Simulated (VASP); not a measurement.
# Zr7Ge (P-6m2) in VASP: a series of runs

Runs on Zr7Ge. Level: PBE. Tasks: single point.

Program: VASP 6.6.1. These are calculated values, not measurements. Logs are shortened: lines on timing, memory, paths and dates and some standing lists are left out, and cuts for length are marked.

## Step 1: The cell of the first run

Symmetry: P-6m2, No. 187, hexagonal system. The conventional cell has a = 6.346 Å, b = 6.346 Å, c = 5.063 Å, α = 90.00°, β = 90.00°, γ = 120.00°. Within 4.1 Å of Zr (site symmetry mm2) lie 10 Zr at 3.12 to 3.19 Å and 2 Ge at 3.17 Å. Zr (site symmetry mm2) has 10 Zr at 3.05 to 3.29 Å and 2 Ge at 3.09 Å within 4.0 Å. Zr (site symmetry -6m2) has 12 Zr at 3.12 to 3.17 Å within 4.1 Å. Within 4.1 Å of Ge (site symmetry -6m2) lie 12 Zr at 3.09 to 3.17 Å.

The cell was generated, and may not be a known phase.

## Step 2: Single point, PBE

INCAR

```
SYSTEM = Zr7Ge
PREC = Accurate
ENCUT = 500
EDIFF = 1E-6
ISMEAR = 0
SIGMA = 0.2
LREAL = .FALSE.
LASPH = .TRUE.
NELM = 120
ALGO = Normal
ISIF = 2
LWAVE = .FALSE.
LCHARG = .FALSE.
GGA = PE
NBANDS = 59
GGA_COMPAT = .FALSE.
```

KPOINTS

```
regular mesh
0
G
  3 3 3
  0 0 0
```

POSCAR

```
Zr7Ge
1.0
    6.3463292646      0.0000000029      0.0000000000
   -3.1731646348      5.4960823625      0.0000000000
    0.0000000000      0.0000000000      5.0631365724
Zr Ge
7 1
Direct
    0.9986072280      0.4993036140      0.5000000000
    0.5006963860      0.4993036140      0.5000000000
    0.5006963860      0.0013927720      0.5000000000
    0.1604329914      0.3208659829      0.0000000000
    0.1604329914      0.8395670086      0.0000000000
    0.6791340171      0.8395670086      0.0000000000
    0.6666666667      0.3333333333      0.0000000000
    0.0000000000      0.0000000000      0.5000000000
```

Potentials or basis: VASP PAW PBE potentials, release 64 (Zr_sv, Ge_d).

Command:

```bash
$ cat potpaw_PBE.64/Zr_sv/POTCAR potpaw_PBE.64/Ge_d/POTCAR > POTCAR
$ mpirun -np 1 vasp_std > vasp.out
```

OUTCAR:

```text
SYSTEM = Zr7Ge
   PREC = Accurate
   ENCUT = 500
   EDIFF = 1E-6
   ISMEAR = 0
   LREAL = .FALSE.
   LASPH = .TRUE.
   NELM = 120
   ISIF = 2
   GGA = PE

 ion  position               nearest neighbor table
   1  0.999  0.499  0.500-   7 3.12   7 3.12   4 3.15   4 3.15   5 3.15   5 3.15   2 3.16   3 3.16
                             8 3.17   8 3.17   2 3.19   3 3.19
   2  0.501  0.499  0.500-   7 3.12   7 3.12   4 3.15   4 3.15   6 3.15   6 3.15   1 3.16   3 3.16
                             8 3.17   8 3.17   1 3.19   3 3.19
   3  0.501  0.001  0.500-   7 3.12   7 3.12   6 3.15   6 3.15   5 3.15   5 3.15   2 3.16   1 3.16
                             8 3.17   8 3.17   2 3.19   1 3.19
   4  0.160  0.321  0.000-   5 3.05   6 3.05   8 3.09   8 3.09   1 3.15   1 3.15   2 3.15   2 3.15
                             7 3.17   7 3.17   5 3.29   6 3.29
   5  0.160  0.840  0.000-   6 3.05   4 3.05   8 3.09   8 3.09   3 3.15   3 3.15   1 3.15   1 3.15
                             7 3.17   7 3.17   6 3.29   4 3.29
   6  0.679  0.840  0.000-   5 3.05   4 3.05   8 3.09   8 3.09   3 3.15   3 3.15   2 3.15   2 3.15
                             7 3.17   7 3.17   5 3.29   4 3.29
   7  0.667  0.333  0.000-   1 3.12   1 3.12   3 3.12   3 3.12   2 3.12   2 3.12   4 3.17   6 3.17
                             5 3.17   5 3.17   4 3.17   6 3.17
   8  0.000  0.000  0.500-   5 3.09   5 3.09   6 3.09   6 3.09   4 3.09   4 3.09   3 3.17   3 3.17
                             1 3.17   1 3.17   2 3.17   2 3.17

  LATTYP: Found a hexagonal cell.
 ALAT       =     6.3463292646
 C/A-ratio  =     0.7978055284

  Lattice vectors:

 A1 = (   6.3463292646,   0.0000000029,   0.0000000000)
 A2 = (  -3.1731646348,   5.4960823625,   0.0000000000)
 A3 = (   0.0000000000,   0.0000000000,   5.0631365724)

Analysis of symmetry for initial positions (statically):
=====================================================================
 Subroutine PRICEL returns:
 Original cell was already a primitive cell.

 Routine SETGRP: Setting up the symmetry group for a
 hexagonal supercell.

 Subroutine GETGRP returns: Found 12 space group operations
 (whereof 12 operations were pure point group operations)
 out of a pool of 24 trial point group operations.

The static configuration has the point symmetry D_3h.

Analysis of symmetry for dynamics (positions and initial velocities):
=====================================================================
 Subroutine PRICEL returns:
 Original cell was already a primitive cell.

 Routine SETGRP: Setting up the symmetry group for a
 hexagonal supercell.

 Subroutine GETGRP returns: Found 12 space group operations
 (whereof 12 operations were pure point group operations)
 out of a pool of 24 trial point group operations.

The dynamic configuration has the point symmetry D_3h.

 Subroutine INISYM returns: Found 12 space group operations
 (whereof 12 operations are pure point group operations),
 and found     1 'primitive' translations

----------------------------------------------------------------------------------------

                                     Primitive cell

  volume of cell :     176.6019

  direct lattice vectors                    reciprocal lattice vectors
     6.346329265  0.000000003  0.000000000     0.157571402  0.090973891  0.000000000
    -3.173164635  5.496082363  0.000000000    -0.000000000  0.181947783  0.000000000
     0.000000000  0.000000000  5.063136572     0.000000000  0.000000000  0.197506029

  length of vectors
     6.346329265  6.346329265  5.063136572     0.181947783  0.181947783  0.197506029

  position of ions in fractional coordinates (direct lattice)
     0.998607228  0.499303614  0.500000000
     0.500696386  0.499303614  0.500000000
     0.500696386  0.001392772  0.500000000
     0.160432991  0.320865983  0.000000000
     0.160432991  0.839567009  0.000000000
     0.679134017  0.839567009  0.000000000
     0.666666667  0.333333333  0.000000000
     0.000000000  0.000000000  0.500000000

  ion indices of the primitive-cell ions
   primitive index   ion index
                 1           1
                 2           2
                 3           3
                 4           4
                 5           5
                 6           6
                 7           7
                 8           8

----------------------------------------------------------------------------------------

 KPOINTS: regular mesh

Automatic generation of k-mesh.
 Grid dimensions read from file:
 generate k-points for:    3    3    3

 Generating k-lattice:

  Cartesian coordinates                     Fractional coordinates (reciprocal lattice)
     0.052523801  0.030324630  0.000000000     0.333333333  0.000000000  0.000000000
    -0.000000000  0.060649261  0.000000000     0.000000000  0.333333333  0.000000000
     0.000000000  0.000000000  0.065835343     0.000000000  0.000000000  0.333333333

  Length of vectors
     0.060649261  0.060649261  0.065835343

  Shift w.r.t. Gamma in fractional coordinates (k-lattice)
     0.000000000  0.000000000  0.000000000

 Subroutine IBZKPT returns following result:
 ===========================================

 Found      6 irreducible k-points:

 Following reciprocal coordinates:
            Coordinates               Weight
  0.000000  0.000000  0.000000      1.000000
  0.333333  0.000000  0.000000      6.000000
  0.333333  0.333333  0.000000      2.000000
  0.000000  0.000000  0.333333      2.000000
  0.333333  0.000000  0.333333     12.000000
  0.333333  0.333333  0.333333      4.000000
   k-points           NKPTS =      6   k-points in BZ     NKDIM =      6   number of bands    NBANDS=     59
   number of dos      NEDOS =    301   number of ions     NIONS =      8
   total plane-waves  NPLWV =  92160
   dimension x,y,z NGX =    48 NGY =   48 NGZ =   40
   dimension x,y,z NGXF=    96 NGYF=   96 NGZF=   80
   ions per type =               7   1
   NGX,Y,Z   is equivalent  to a cutoff of  12.57, 12.57, 13.13 a.u.
   NGXF,Y,Z  is equivalent  to a cutoff of  25.15, 25.15, 26.27 a.u.
 SYSTEM =  Zr7Ge
   PREC   = accura    normal or accurate (medium, high low for compatibility)
   ISTART =      0    job   : 0-new  1-cont  2-samecut
   ICHARG =      2    charge: 1-file 2-atom 10-const
   ISPIN  =      1    spin polarized calculation?
   LNONCOLLINEAR =      F non collinear calculations
   LSORBIT =      F    spin-orbit coupling
   LASPH  =      T    aspherical Exc in radial PAW
   ENCUT  =  500.0 eV  36.75 Ry    6.06 a.u.  11.57 11.57  9.23*2*pi/ulx,y,z
   NELM   =    120;   NELMIN=  2; NELMDL= -5     # of ELM steps
   EDIFF  = 0.1E-05   stopping-criterion for ELM
   LREAL  =      F    real-space projection
   EDIFFG = 0.1E-04   stopping-criterion for IOM
   NSW    =      0    number of steps for IOM
   IBRION =     -1    ionic relax: 0-MD 1-quasi-New 2-CG
   NFREE  =      0    steps in history (QN), initial steepest desc. (CG)
   ISIF   =      2    stress and relaxation
   ISYM   =      2    0-nonsym 1-usesym 2-fastsym
   POTIM  = 0.5000    time-step for ionic-motion
   TEBEG  =    0.0;   TEEND  =   0.0 temperature during run
   PSTRESS=    0.0 pullay stress
   NELECT =      98.0000    total number of electrons
   NUPDOWN=      -1.0000    fix difference up-down
   EMIN   =  10.00;   EMAX   =-10.00  energy-range for DOS
   EFERMI =   0.00;   METHOD = LEGACY
   ISMEAR =     0;   SIGMA  =   0.20  broadening in eV -4-tet -1-fermi 0-gaus
   EFERMI_NEDOS =   21; number of points for ismear=-14 and -15
   IALGO  =     38    algorithm
   IMIX   =      4    mixing-type and parameters
     AMIX     =   0.40;   BMIX     =  1.00
     AMIX_MAG =   1.60;   BMIX_MAG =  1.00
  volume/ion in A,a.u.               =      22.08       148.97
  Fermi-wavevector in a.u.,A,eV,Ry     =   1.345298  2.542244 24.624172  1.809826
  Thomas-Fermi vector in A             =   2.473222
   LORBIT       =      0    0 simple, 1 ext, 2 COOP (PROOUT), +10 PAW based schemes
   GGA     = PE    functional components
   LHFCALC =     F    Hartree Fock is set to
   AEXX    =    0.0000 exact exchange contribution
   IVDW    =     0    specifies the selected vdW correction
   LEPSILON=     F    determine dielectric tensor
   LRPA    =     F    only Hartree local field effects (RPA)
 non-spin polarized calculation
 Gauss-broadening in eV      SIGMA  =   0.20
  energy-cutoff  :      500.00
  volume of cell :      176.60
 maximum number of plane-waves:      4500
 NGX is ok and might be reduce to    48

 number of electron      98.0000009 magnetization

 Free energy of the ion-electron system (eV)
  ---------------------------------------------------
  ext. energy  EPLUGINS =         0.00000000
  ---------------------------------------------------
  free energy    TOTEN  =       -65.13433884 eV

  energy without entropy =      -64.93541222  energy(sigma->0) =      -65.03487553

 E-fermi :   9.0512     XC(G=0): -11.2333

 val. band max:        9.0384541391   @ k =   0.0000   0.0000   0.3333
 cond. band min:       9.0583383050   @ k =   0.3333   0.0000   0.3333
 fundamental gap:      0.0198841659
 Fermi energy:         9.0512363547

 k-point     1 :       0.0000    0.0000    0.0000
  band No.  band energies     occupation
      1     -39.7333      2.00000
      2     -39.6034      2.00000
      3     -39.6034      2.00000
      4     -39.5989      2.00000
      5     -39.5451      2.00000
      6     -39.5451      2.00000
[... 51 lines left out ...]
     58      10.6704      0.00000
     59      10.6705      0.00000

 k-point     2 :       0.3333    0.0000    0.0000
  band No.  band energies     occupation
      1     -39.7031      2.00000
      2     -39.6372      2.00000
      3     -39.6040      2.00000
      4     -39.5930      2.00000
      5     -39.5479      2.00000
      6     -39.5446      2.00000
[... 51 lines left out ...]
     58      10.5947      0.00000
     59      10.9058      0.00000

 k-point     3 :       0.3333    0.3333    0.0000
  band No.  band energies     occupation
      1     -39.6652      2.00000
      2     -39.6533      2.00000
      3     -39.6430      2.00000
      4     -39.5678      2.00000
      5     -39.5546      2.00000
      6     -39.5461      2.00000
[... 51 lines left out ...]
     58      10.3880      0.00000
     59      11.0944      0.00000

 k-point     4 :       0.0000    0.0000    0.3333
  band No.  band energies     occupation
      1     -39.6973      2.00000
      2     -39.6292      2.00000
      3     -39.5902      2.00000
      4     -39.5902      2.00000
      5     -39.5583      2.00000
      6     -39.5583      2.00000
[... 51 lines left out ...]
     58      10.8855      0.00000
     59      10.9648      0.00000

 k-point     5 :       0.3333    0.0000    0.3333
  band No.  band energies     occupation
      1     -39.6722      2.00000
      2     -39.6270      2.00000
      3     -39.6038      2.00000
      4     -39.5904      2.00000
      5     -39.5699      2.00000
      6     -39.5581      2.00000
[... 51 lines left out ...]
     58      10.5332      0.00000
     59      10.8877      0.00000

 k-point     6 :       0.3333    0.3333    0.3333
  band No.  band energies     occupation
      1     -39.6378      2.00000
      2     -39.6333      2.00000
      3     -39.6328      2.00000
      4     -39.5775      2.00000
      5     -39.5739      2.00000
      6     -39.5653      2.00000
[... 51 lines left out ...]
     58      10.3906      0.00000
     59      10.6640      0.00000

------------------------ aborting loop because EDIFF is reached ----------------------------------------

  FORCE on cell =-STRESS in cart. coord.  units (eV):
  Direction    XX          YY          ZZ          XY          YZ          ZX
  --------------------------------------------------------------------------------------
  -------------------------------------------------------------------------------------
  Total       -0.2225525     -0.2225525      0.4751286     -0.0000000     -0.0000000      0.0000000
  in kB       -2.0190525     -2.0190525      4.3104865     -0.0000000     -0.0000000      0.0000000
  external PRESSURE =       0.0907938 kB  Pullay stress =       0.0000000 kB

 VOLUME and BASIS-vectors are now :
 -----------------------------------------------------------------------------
  energy-cutoff  :      500.00
  volume of cell :      176.60
      direct lattice vectors                 reciprocal lattice vectors
     6.346329265  0.000000003  0.000000000     0.157571402  0.090973891  0.000000000
    -3.173164635  5.496082363  0.000000000    -0.000000000  0.181947783  0.000000000
     0.000000000  0.000000000  5.063136572     0.000000000  0.000000000  0.197506029

 POSITION                                       TOTAL-FORCE (eV/Angst)
 -----------------------------------------------------------------------------------
      4.75312      2.74421      2.53157         0.006380      0.003683     -0.000000
      1.59321      2.74421      2.53157        -0.006380      0.003683     -0.000000
      3.17316      0.00765      2.53157         0.000000     -0.007367      0.000000
     -0.00000      1.76351      0.00000        -0.000000      0.019877      0.000000
     -1.64592      4.61433      0.00000         0.017214     -0.009938     -0.000000
      1.64592      4.61433      0.00000        -0.017214     -0.009938     -0.000000
      3.17316      1.83203      0.00000         0.000000     -0.000000      0.000000
      0.00000      0.00000      2.53157         0.000000     -0.000000      0.000000
 -----------------------------------------------------------------------------------
    total drift:                                0.000001     -0.000001      0.000000

  FREE ENERGIE OF THE ION-ELECTRON SYSTEM (eV)
  ---------------------------------------------------
  free  energy   TOTEN  =       -65.1343388365 eV

  energy  without entropy=      -64.9354122195  energy(sigma->0) =      -65.03487553
```

Wall time 1.7 min (1 thread of Intel Xeon (Emerald Rapids), shared host); peak memory 0.31 GiB.

Results:

- Free energy: -65.1343 eV
- Pressure: 0.0 GPa
- Largest force: 0.020 eV/Å
- Band gap on the k mesh: zero (bands 49 and 50 overlap by 0.90 eV)

Forces on the atoms (eV/Å):
```
Zr   0.006  0.004  0.000
Zr  -0.006  0.004  0.000
Zr   0.000 -0.007  0.000
Zr   0.000  0.020  0.000
Zr   0.017 -0.010  0.000
Zr  -0.017 -0.010  0.000
Zr   0.000  0.000  0.000
Ge   0.000  0.000  0.000
```

Stress tensor (GPa, compression positive):
```
-0.20  0.00  0.00
 0.00 -0.20  0.00
 0.00  0.00  0.43
```

Levels at points of the mesh, in eV from the Fermi level:
| k point | band 45 | band 46 | band 47 | band 48 | band 49 | band 50 | band 51 | band 52 | band 53 | band 54 |
| --- | --- | --- | --- | --- | --- | --- | --- | --- | --- | --- |
| (0.00, 0.00, 0.00) | -1.41 | -1.41 | -0.95 | -0.08 | 0.58 | 0.68 | 0.68 | 1.13 | 1.15 | 1.15 |

Caveat: the k points lie up to 0.41 Å⁻¹ apart, too coarse for converged energies and pressures of a metal.

(Part 1 of 3 ends here.)

The gap in the log of VASP goes by the Fermi energy; the results here count the filled bands.